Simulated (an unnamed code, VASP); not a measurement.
# Two plane-wave programs on MgSe

File INCAR:

```
SYSTEM = MgSe
  PREC = Accurate
  ENCUT = 600
  EDIFF = 1E-6
  ISMEAR = 0
  SIGMA = 0.01
  LREAL = .False.
  LASPH = .True.
  NELM = 120
  ALGO = Normal
  ISIF = 2
  LWAVE = .False.
  LCHARG = .False.
  GGA = RE
  NBANDS = 11
  GGA_COMPAT = .False.
```

KPOINTS

```
regular mesh
0
Gamma
  8 8 8
  0 0 0
```

The input POSCAR:

```
MgSe
1.0
    0.0000000000      2.9974986269      2.9974986269
    2.9974986269      0.0000000000      2.9974986269
    2.9974986269      2.9974986269      0.0000000000
Mg Se
1 1
Direct
    0.0000000000      0.0000000000      0.0000000000
    0.2500000000      0.2500000000      0.2500000000
```

Input for the unnamed code:

```yaml
crystal:
  lattice:
    - [0.0, 2.9974986269, 2.9974986269]
    - [2.9974986269, 0.0, 2.9974986269]
    - [2.9974986269, 2.9974986269, 0.0]
  atoms:
    - { symbol: Mg, position: [0.0, 0.0, 0.0] }
    - { symbol: Se, position: [0.25, 0.25, 0.25] }
kpoints:
  mp_grid: { grid: [8, 8, 8] }
hamiltonian:
  xc: revpbe
scf:
  occupations: { method: fixed }
  mixing: { algorithm: broyden, beta: 0.5 }
output:
  forces: true
  eigenvalues: true
  stress: true
```

Alike in both runs: task single point; functional revPBE; k mesh 8 × 8 × 8; no spin polarisation.

|  | VASP | unnamed code |
| --- | --- | --- |
| version | VASP 6.6.1 | unnamed code |
| potentials or method | VASP PAW PBE potentials, release 64 (Mg, Se) | scalar-relativistic, plane waves, PAW |
| plane-wave cutoff (eV) | 600 | 420 |
| occupations | gaussian, width 0.01 eV | fixed |
| valence electrons in the cell | 8 | 26 |

|  | VASP | unnamed code | unnamed code less VASP |
| --- | --- | --- | --- |
| gap on the k mesh at the Fermi level (eV) | 2.69 | 2.70 | +0.011 |
| pressure (GPa) | 1.0 | 1.1 | +0.09 |

VASP's potentials were made for PBE, not for revPBE. VASP's potentials hold 8 valence electrons a cell and the unnamed code's 26, so a difference there can come from the potentials and not from the codes.

How long it took:

|  | unnamed code | VASP |
| --- | --- | --- |
| wall time | 4.2 s | not given |
| run on | 1 thread | 1 core |
| processor | Arm Neoverse N1 | Intel Xeon Platinum 8488C (Sapphire Rapids) |
| launch command | `dft run input.yaml --threads 1 --pin off --max-ram 1228MiB --backend cpu --events-out ev --progress --plain --runs-dir out` | `mpirun -np 1 vasp_std > vasp.out` |

Each time is that of a single run on a shared host, so it is rough. A run may also have computed things that aren't shown. The unnamed code was a development build. These times show the scale of the cost.
